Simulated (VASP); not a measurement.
Write the native input for VASP 6.6.1 that does the following.

```yaml
Task: single point
Functional: LDA
Potentials_or_basis: VASP PAW LDA potentials, release 64 (Co)
Cutoff: 520 eV
k_mesh: 13 × 13 × 13
Occupations: fermi-dirac, width 0.1 eV
Spin: no spin polarisation
Dipole_correction: no
Further_INCAR_settings: ALGO = Normal; EDIFF = 1e-06; NBANDS = 16
```

The structure of Co lies in POSCAR:

```
Co
1.0
    0.0000000000      2.3645388725      2.3645388725
    2.3645388725      0.0000000000      2.3645388725
    2.3645388725      2.3645388725      0.0000000000
Co
2
Direct
    0.1250000000      0.1250000000      0.1250000000
    0.8750000000      0.8750000000      0.8750000000
```

This cell differs from its parent crystal: volume scaled by 0.96.

The input as run:

INCAR

```
ALGO     = Normal         # electronic algorithm
EDIFF    = 1E-6           # SCF threshold, eV
ENCUT    = 520            # plane-wave cutoff, eV
GGA      = CA             # functional
ISIF     = 2              # what is computed and relaxed
ISMEAR   = -1             # smearing method
LASPH    = True           # aspherical terms in the spheres
LCHARG   = False          # write CHGCAR
LREAL    = False          # projectors in reciprocal space
LWAVE    = False          # write WAVECAR
NBANDS   = 16             # bands
NELM     = 100            # most SCF steps
PREC     = Accurate       # precision mode
SIGMA    = 0.1            # smearing width, eV
```

KPOINTS

```
k-points
0
Gamma
  13 13 13
```

Potentials or basis: VASP PAW LDA potentials, release 64 (Co).

Launch:

```bash
$ cat potpaw_LDA.64/Co/POTCAR > POTCAR
$ mpirun -np 1 vasp_std > vasp.out
```

Results of the run:

```json
{"Pressure": "5.1 GPa", "Band gap on the k mesh": "zero (band 9 reaches 7.99 eV, above the bottom of band 10 at 7.02 eV)"}
```

Caveat: the run has no spin polarisation.

It took 38 s on 1 thread of AMD EPYC 7R43 64-Core Processor (Zen 3), on a shared host, peak memory 0.12 GiB.
